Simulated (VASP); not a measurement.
# La2O3 (P-3m1) in VASP: a series of runs

Runs on La2O3. Level: PBE. Tasks: single point, relaxation of cell and atoms.

Everything below comes from runs of VASP 6.6.1. Logs are shortened: lines on timing, memory, paths and dates and some standing lists are left out, and cuts for length are marked.

## Step 1: The cell of the first run

It takes space group P-3m1 (No. 164, trigonal). Conventional cell: a = 3.940 Å, b = 3.940 Å, c = 6.188 Å, α = 90.00°, β = 90.00°, γ = 120.00°. La (site symmetry 3m) has 7 O at 2.37 to 2.74 Å within 3.1 Å. Within 3.2 Å of O (site symmetry 3m) lie 4 La at 2.37 to 2.46 Å and 6 O at 2.90 to 3.16 Å. O (site symmetry -3m) has 6 La at 2.74 Å and 6 O at 3.16 Å within 3.6 Å.

## Step 2: Single point, PBE

INCAR

```
PREC = Accurate
ENCUT = 600
EDIFF = 1E-6
ISMEAR = 0
SIGMA = 0.01
LREAL = F
LASPH = T
NELM = 200
ALGO = Normal
ISIF = 2
LWAVE = F
LCHARG = T
GGA = PE
LELF = T
LVHAR = T
NBANDS = 28
GGA_COMPAT = F
LMAXMIX = 6
```

KPOINTS

```
regular mesh
0
Gamma
  12 12 4
```

POSCAR

```
La2O3
1.0
    3.9404050919      0.0000000000      0.0000000000
   -1.9702025459      3.4124909108      0.0000000000
    0.0000000000      0.0000000000      6.1875349272
La O
2 3
Direct
    0.6666666667      0.3333333333      0.7526280657
    0.3333333333      0.6666666667      0.2473719343
    0.6666666667      0.3333333333      0.3546987568
    0.3333333333      0.6666666667      0.6453012432
    0.0000000000      0.0000000000      0.0000000000
```

Potentials or basis: VASP PAW PBE potentials, release 64 (La, O).

The run is started by

```
cat potpaw_PBE.64/La/POTCAR potpaw_PBE.64/O/POTCAR > POTCAR
mpirun -np 1 vasp_std > vasp.out
```

OUTCAR:

```text
PREC = Accurate
   ENCUT = 600
   EDIFF = 1E-6
   ISMEAR = 0
   LREAL = F
   LASPH = T
   NELM = 200
   ISIF = 2
   GGA = PE

 ion  position               nearest neighbor table
   1  0.667  0.333  0.753-   4 2.37   4 2.37   4 2.37   3 2.46   5 2.74   5 2.74   5 2.74
   2  0.333  0.667  0.247-   3 2.37   3 2.37   3 2.37   4 2.46   5 2.74   5 2.74   5 2.74
   3  0.667  0.333  0.355-   2 2.37   2 2.37   2 2.37   1 2.46
   4  0.333  0.667  0.645-   1 2.37   1 2.37   1 2.37   2 2.46
   5  0.000  0.000  0.000-   1 2.74   2 2.74   2 2.74   1 2.74   1 2.74   2 2.74

  LATTYP: Found a hexagonal cell.
 ALAT       =     3.9404050919
 C/A-ratio  =     1.5702788883

  Lattice vectors:

 A1 = (   3.9404050919,   0.0000000000,   0.0000000000)
 A2 = (  -1.9702025459,   3.4124909108,   0.0000000000)
 A3 = (   0.0000000000,   0.0000000000,   6.1875349272)

Analysis of symmetry for initial positions (statically):
=====================================================================
 Subroutine PRICEL returns:
 Original cell was already a primitive cell.

 Routine SETGRP: Setting up the symmetry group for a
 hexagonal supercell.

 Subroutine GETGRP returns: Found 12 space group operations
 (whereof 12 operations were pure point group operations)
 out of a pool of 24 trial point group operations.

The static configuration has the point symmetry D_3d.

Analysis of symmetry for dynamics (positions and initial velocities):
=====================================================================
 Subroutine PRICEL returns:
 Original cell was already a primitive cell.

 Routine SETGRP: Setting up the symmetry group for a
 hexagonal supercell.

 Subroutine GETGRP returns: Found 12 space group operations
 (whereof 12 operations were pure point group operations)
 out of a pool of 24 trial point group operations.

The dynamic configuration has the point symmetry D_3d.

 Subroutine INISYM returns: Found 12 space group operations
 (whereof 12 operations are pure point group operations),
 and found     1 'primitive' translations

----------------------------------------------------------------------------------------

                                     Primitive cell

  volume of cell :      83.2013

  direct lattice vectors                    reciprocal lattice vectors
     3.940405092  0.000000000  0.000000000     0.253781014  0.146520537  0.000000000
    -1.970202546  3.412490911  0.000000000     0.000000000  0.293041074  0.000000000
     0.000000000  0.000000000  6.187534927     0.000000000  0.000000000  0.161615249

  length of vectors
     3.940405092  3.940405092  6.187534927     0.293041074  0.293041074  0.161615249

  position of ions in fractional coordinates (direct lattice)
     0.666666667  0.333333333  0.752628066
     0.333333333  0.666666667  0.247371934
     0.666666667  0.333333333  0.354698757
     0.333333333  0.666666667  0.645301243
     0.000000000  0.000000000  0.000000000

  ion indices of the primitive-cell ions
   primitive index   ion index
                 1           1
                 2           2
                 3           3
                 4           4
                 5           5

----------------------------------------------------------------------------------------

 KPOINTS: regular mesh

Automatic generation of k-mesh.
 Grid dimensions read from file:
 generate k-points for:   12   12    4

 Generating k-lattice:

  Cartesian coordinates                     Fractional coordinates (reciprocal lattice)
     0.021148418  0.012210045  0.000000000     0.083333333  0.000000000  0.000000000
     0.000000000  0.024420089  0.000000000     0.000000000  0.083333333  0.000000000
     0.000000000  0.000000000  0.040403812     0.000000000  0.000000000  0.250000000

  Length of vectors
     0.024420089  0.024420089  0.040403812

  Shift w.r.t. Gamma in fractional coordinates (k-lattice)
     0.000000000  0.000000000  0.000000000

 Subroutine IBZKPT returns following result:
 ===========================================

 Found     69 irreducible k-points:

 Following reciprocal coordinates:
            Coordinates               Weight
  0.000000  0.000000  0.000000      1.000000
  0.083333  0.000000  0.000000      6.000000
  0.166667  0.000000  0.000000      6.000000
  0.250000  0.000000  0.000000      6.000000
  0.333333  0.000000  0.000000      6.000000
  0.416667  0.000000  0.000000      6.000000
[... 16 lines left out ...]
  0.166667  0.000000  0.250000      6.000000
  0.000000  0.166667  0.250000      6.000000
 [... further k-points ...]
   k-points           NKPTS =     69   k-points in BZ     NKDIM =     69   number of bands    NBANDS=     28
   number of dos      NEDOS =    301   number of ions     NIONS =      5
   total plane-waves  NPLWV =  51200
   dimension x,y,z NGX =    32 NGY =   32 NGZ =   50
   dimension x,y,z NGXF=    64 NGYF=   64 NGZF=  100
   ions per type =               2   3
   NGX,Y,Z   is equivalent  to a cutoff of  13.50, 13.50, 13.43 a.u.
   NGXF,Y,Z  is equivalent  to a cutoff of  27.00, 27.00, 26.87 a.u.
 SYSTEM =  unknown system
   PREC   = accura    normal or accurate (medium, high low for compatibility)
   ISTART =      0    job   : 0-new  1-cont  2-samecut
   ICHARG =      2    charge: 1-file 2-atom 10-const
   ISPIN  =      1    spin polarized calculation?
   LNONCOLLINEAR =      F non collinear calculations
   LSORBIT =      F    spin-orbit coupling
   LASPH  =      T    aspherical Exc in radial PAW
   ENCUT  =  600.0 eV  44.10 Ry    6.64 a.u.   7.87  7.87 12.36*2*pi/ulx,y,z
   NELM   =    200;   NELMIN=  2; NELMDL= -5     # of ELM steps
   EDIFF  = 0.1E-05   stopping-criterion for ELM
   LREAL  =      F    real-space projection
   EDIFFG = 0.1E-04   stopping-criterion for IOM
   NSW    =      0    number of steps for IOM
   IBRION =     -1    ionic relax: 0-MD 1-quasi-New 2-CG
   NFREE  =      0    steps in history (QN), initial steepest desc. (CG)
   ISIF   =      2    stress and relaxation
   ISYM   =      2    0-nonsym 1-usesym 2-fastsym
   POTIM  = 0.5000    time-step for ionic-motion
   TEBEG  =    0.0;   TEEND  =   0.0 temperature during run
   PSTRESS=    0.0 pullay stress
   NELECT =      40.0000    total number of electrons
   NUPDOWN=      -1.0000    fix difference up-down
   EMIN   =  10.00;   EMAX   =-10.00  energy-range for DOS
   EFERMI =   0.00;   METHOD = LEGACY
   ISMEAR =     0;   SIGMA  =   0.01  broadening in eV -4-tet -1-fermi 0-gaus
   EFERMI_NEDOS =   21; number of points for ismear=-14 and -15
   IALGO  =     38    algorithm
   IMIX   =      4    mixing-type and parameters
     AMIX     =   0.40;   BMIX     =  1.00
     AMIX_MAG =   1.60;   BMIX_MAG =  1.00
  volume/ion in A,a.u.               =      16.64       112.29
  Fermi-wavevector in a.u.,A,eV,Ry     =   1.282483  2.423541 22.378340  1.644762
  Thomas-Fermi vector in A             =   2.414791
   LORBIT       =      0    0 simple, 1 ext, 2 COOP (PROOUT), +10 PAW based schemes
   GGA     = PE    functional components
   LHFCALC =     F    Hartree Fock is set to
   AEXX    =    0.0000 exact exchange contribution
   IVDW    =     0    specifies the selected vdW correction
   LEPSILON=     F    determine dielectric tensor
   LRPA    =     F    only Hartree local field effects (RPA)
 non-spin polarized calculation
 Gauss-broadening in eV      SIGMA  =   0.01
  energy-cutoff  :      600.00
  volume of cell :       83.20
 maximum number of plane-waves:      2804
   NGX = 15   NGY = 15   NGZ = 25

 number of electron      40.0000000 magnetization

 Free energy of the ion-electron system (eV)
  ---------------------------------------------------
  ext. energy  EPLUGINS =         0.00000000
  ---------------------------------------------------
  free energy    TOTEN  =       -41.83283682 eV

  energy without entropy =      -41.83283682  energy(sigma->0) =      -41.83283682

 E-fermi :   5.8520     XC(G=0): -10.3857

 val. band max:        5.7992797516   @ k =   0.5000   0.0000   0.5000
 cond. band min:       9.6513269456   @ k =   0.5000   0.0000   0.0000
 fundamental gap:      3.8520471939
 Fermi energy:         5.8519583020

 k-point     1 :       0.0000    0.0000    0.0000
  band No.  band energies     occupation
      1     -24.0577      2.00000
      2     -23.8388      2.00000
      3     -11.0750      2.00000
      4      -9.8484      2.00000
      5      -9.3906      2.00000
      6      -7.5210      2.00000
[... 20 lines left out ...]
     27      11.1095      0.00000
     28      11.3031      0.00000

 k-point     2 :       0.0833    0.0000    0.0000
  band No.  band energies     occupation
      1     -24.0463      2.00000
      2     -23.8338      2.00000
      3     -11.0746      2.00000
      4      -9.9834      2.00000
      5      -9.4921      2.00000
      6      -7.5485      2.00000
[... 20 lines left out ...]
     27      11.1701      0.00000
     28      11.3139      0.00000

 k-point     3 :       0.1667    0.0000    0.0000
  band No.  band energies     occupation
      1     -24.0144      2.00000
      2     -23.8206      2.00000
      3     -11.0932      2.00000
      4     -10.3059      2.00000
      5      -9.6788      2.00000
      6      -7.6190      2.00000
[... 20 lines left out ...]
     27      11.2310      0.00000
     28      11.3000      0.00000

 k-point     4 :       0.2500    0.0000    0.0000
  band No.  band energies     occupation
      1     -23.9683      2.00000
      2     -23.8042      2.00000
      3     -11.1683      2.00000
      4     -10.6841      2.00000
      5      -9.7677      2.00000
      6      -7.7079      2.00000
[... 20 lines left out ...]
     27      11.2246      0.00000
     28      11.2632      0.00000

 k-point     5 :       0.3333    0.0000    0.0000
  band No.  band energies     occupation
      1     -23.9181      2.00000
      2     -23.7913      2.00000
      3     -11.2868      2.00000
      4     -11.0218      2.00000
      5      -9.7075      2.00000
      6      -7.7910      2.00000
[... 20 lines left out ...]
     27      11.1781      0.00000
     28      11.1839      0.00000

 k-point     6 :       0.4167    0.0000    0.0000
  band No.  band energies     occupation
      1     -23.8759      2.00000
      2     -23.7866      2.00000
      3     -11.3793      2.00000
      4     -11.2608      2.00000
      5      -9.5749      2.00000
      6      -7.9880      2.00000
[... 463 lines left out ...]
      5      -9.5946      2.00000
      6      -7.5264      2.00000
[... 20 lines left out ...]
     27      11.1113      0.00000
     28      11.2947      0.00000

 k-point    22 :       0.0000    0.0833    0.2500
  band No.  band energies     occupation
      1     -24.0169      2.00000
      2     -23.8651      2.00000
      3     -11.0125      2.00000
      4      -9.9933      2.00000
      5      -9.5786      2.00000
      6      -7.5103      2.00000
[... 20 lines left out ...]
     27      11.1113      0.00000
     28      11.2819      0.00000

 k-point    23 :       0.1667    0.0000    0.2500
  band No.  band energies     occupation
      1     -23.9873      2.00000
      2     -23.8491      2.00000
      3     -11.0700      2.00000
      4     -10.3135      2.00000
      5      -9.6974      2.00000
      6      -7.5932      2.00000
[... 20 lines left out ...]
     27      11.1622      0.00000
     28      11.2570      0.00000

 k-point    24 :       0.0000    0.1667    0.2500
  band No.  band energies     occupation
      1     -23.9875      2.00000
      2     -23.8489      2.00000
      3     -11.0834      2.00000
      4     -10.3483      2.00000
      5      -9.5944      2.00000
      6      -7.5702      2.00000
[... 20 lines left out ...]
     27      11.1280      0.00000
     28      11.2470      0.00000

 [... further k-points ...]

------------------------ aborting loop because EDIFF is reached ----------------------------------------

  FORCE on cell =-STRESS in cart. coord.  units (eV):
  Direction    XX          YY          ZZ          XY          YZ          ZX
  --------------------------------------------------------------------------------------
  -------------------------------------------------------------------------------------
  Total       -0.2214430     -0.2214430     -0.1846134     -0.0000000      0.0000000      0.0000000
  in kB       -4.2642486     -4.2642486     -3.5550350     -0.0000000      0.0000000      0.0000000
  external PRESSURE =      -4.0278441 kB  Pullay stress =       0.0000000 kB

 VOLUME and BASIS-vectors are now :
 -----------------------------------------------------------------------------
  energy-cutoff  :      600.00
  volume of cell :       83.20
      direct lattice vectors                 reciprocal lattice vectors
     3.940405092  0.000000000  0.000000000     0.253781014  0.146520537  0.000000000
    -1.970202546  3.412490911  0.000000000     0.000000000  0.293041074  0.000000000
     0.000000000  0.000000000  6.187534927     0.000000000  0.000000000  0.161615249

 POSITION                                       TOTAL-FORCE (eV/Angst)
 -----------------------------------------------------------------------------------
      1.97020      1.13750      4.65691        -0.000000     -0.000000     -0.014589
     -0.00000      2.27499      1.53062        -0.000000      0.000000      0.014589
      1.97020      1.13750      2.19471        -0.000000      0.000000     -0.005075
     -0.00000      2.27499      3.99282         0.000000     -0.000000      0.005075
      0.00000      0.00000      0.00000        -0.000000      0.000000      0.000000
 -----------------------------------------------------------------------------------
    total drift:                               -0.000000      0.000000     -0.000000

  FREE ENERGIE OF THE ION-ELECTRON SYSTEM (eV)
  ---------------------------------------------------
  free  energy   TOTEN  =       -41.8328368240 eV

  energy  without entropy=      -41.8328368240  energy(sigma->0) =      -41.83283682
```

It took 5 min on 1 thread of Oxide Virtual Turin-like, shared host; peak memory 0.32 GiB.

What came out:

```yaml
Free_energy: -41.8328 eV
Pressure: -0.4 GPa
Largest_force: 0.015 eV/Å
Band_gap_on_the_k_mesh: 3.85 eV (least direct gap 3.98 eV)
```

Forces on the atoms (eV/Å):
```
La   0.000  0.000 -0.015
La   0.000  0.000  0.015
O    0.000  0.000 -0.005
O    0.000  0.000  0.005
O    0.000  0.000  0.000
```

Levels at points of the mesh, in eV from the valence-band top:
```
           k point  band 17  band 18  band 19  band 20  band 21  band 22  band 23  band 24
(0.00, 0.00, 0.00)    -1.61    -0.34    -0.34    -0.08     4.26     4.62     4.62     5.07
(0.50, 0.00, 0.00)    -0.71    -0.64    -0.40    -0.28     3.85     4.68     5.10     5.16
(0.00, 0.00, 0.50)    -0.96    -0.74    -0.26    -0.26     4.65     4.73     4.73     4.88
(0.50, 0.00, 0.50)    -0.94    -0.67    -0.35     0.00     4.37     4.59     5.01     5.14
```

Caveat: spin-orbit coupling is left out, which moves the levels of the heavy elements.

## Step 3: Relaxation of cell and atoms, PBE

This run uses another cell than the first one, of 16.36 Å³/atom.

INCAR

```
SYSTEM = La2O3
PREC     = Accurate       ! precision mode
ENCUT    = 600            ! plane-wave cutoff, eV
EDIFF    = 1E-7           ! SCF threshold, eV
ISMEAR   = 0              ! smearing method
SIGMA    = 0.01           ! smearing width, eV
LREAL    = .FALSE.        ! projectors in reciprocal space
LASPH    = .TRUE.         ! aspherical terms in the spheres
NELM     = 200            ! most SCF steps
ALGO     = Normal         ! electronic algorithm
ISIF     = 3              ! what is computed and relaxed
LWAVE    = .FALSE.        ! write WAVECAR
LCHARG   = .FALSE.        ! write CHGCAR
GGA      = PE             ! functional
IBRION   = 2              ! ionic algorithm
NSW      = 80             ! ionic steps
EDIFFG   = -0.01          ! ionic threshold
GGA_COMPAT= .FALSE.      
NELMIN   = 4            
LMAXMIX  = 6              ! l up to which the mixer works
```

KPOINTS

```
Automatic mesh
0
G
  12 12 4
  0 0 0
```

POSCAR

```
La2O3
1.0
    3.9307780000      0.0000000000      0.0000000000
   -1.9653890000      3.4041530000      0.0000000000
    0.0000000000      0.0000000000      6.1119540000
La O
2 3
Direct
    0.6666666667      0.3333333333      0.7537640000
    0.3333333333      0.6666666667      0.2462360000
    0.6666666667      0.3333333333      0.3541090000
    0.3333333333      0.6666666667      0.6458910000
    0.0000000000      0.0000000000      0.0000000000
```

Potentials or basis: VASP PAW PBE potentials, release 64 (La, O).

The run is started by

```
cat potpaw_PBE.64/La/POTCAR potpaw_PBE.64/O/POTCAR > POTCAR
mpirun -np 1 vasp_std > vasp.out
```

Wall time 25 min (1 thread of Oxide Virtual Turin-like, shared host); peak memory 0.3 GiB.

It converged, with:

```yaml
Free_energy: -41.8310 eV
Relaxed_volume: 16.58 Å³/atom
Relaxed_cell: a = 3.937 Å, b = 3.937 Å, c = 6.179 Å, α = 90.00°, β = 90.00°, γ = 120.00°
Space_group_after_relaxing_to_0.1_Å: P-3m1 (No. 164)
Energy_gained_by_relaxing: 1.1 meV/atom
Ionic_steps: 9
Pressure_after_relaxing: 0.0 GPa
Largest_force_after_relaxing: 0.009 eV/Å
Band_gap_on_the_k_mesh: 3.86 eV (least direct gap 3.98 eV)
```

Forces on the atoms (eV/Å):
```
La   0.000  0.000 -0.004
La   0.000  0.000  0.004
O    0.000  0.000  0.009
O    0.000  0.000 -0.009
O    0.000  0.000  0.000
```

The path:
| step | energy change (eV) | largest force (eV/Å) | pressure (GPa) | volume (Å³) |
| --- | --- | --- | --- | --- |
| 1 | 0.0000 | 0.0118 | 1.46 | 81.78 |
| 2 | -0.0010 | 0.1558 | -1.29 | 83.57 |
| 3 | -0.0043 | 0.0844 | -0.04 | 82.73 |
| 4 | -0.0052 | 0.0179 | -0.02 | 82.83 |
| 5 | -0.0054 | 0.0298 | -0.01 | 82.89 |
| 6 | -0.0056 | 0.0217 | 0.00 | 82.90 |
| 7 | -0.0056 | 0.0156 | 0.00 | 82.91 |
| 8 | -0.0056 | 0.0146 | 0.00 | 82.91 |
| 9 | -0.0057 | 0.0090 | 0.01 | 82.92 |

Final structure:
```xyz
5
Lattice="3.9365 0.0000 0.0000 -1.9683 3.4091 0.0000 0.0000 0.0000 6.1785" Properties=species:S:1:pos:R:3 pbc="T T T"
La    1.9683    1.1364    4.6514
La    0.0000    2.2728    1.5271
O     1.9683    1.1364    2.1895
O     0.0000    2.2728    3.9890
O     0.0000    0.0000    0.0000
```

Levels at points of the mesh, in eV from the valence-band top:
| k point | band 18 | band 19 | band 20 | band 21 | band 22 | band 23 |
| --- | --- | --- | --- | --- | --- | --- |
| (0.00, 0.00, 0.00) | -0.35 | -0.35 | -0.09 | 4.28 | 4.62 | 4.62 |
| (0.50, 0.00, 0.00) | -0.64 | -0.40 | -0.28 | 3.86 | 4.69 | 5.12 |
| (0.00, 0.00, 0.50) | -0.75 | -0.26 | -0.26 | 4.67 | 4.74 | 4.74 |
| (0.50, 0.00, 0.50) | -0.68 | -0.35 | 0.00 | 4.38 | 4.60 | 5.02 |

Caveat: spin-orbit coupling is left out, which moves the levels of the heavy elements. A k mesh can miss the band edges.
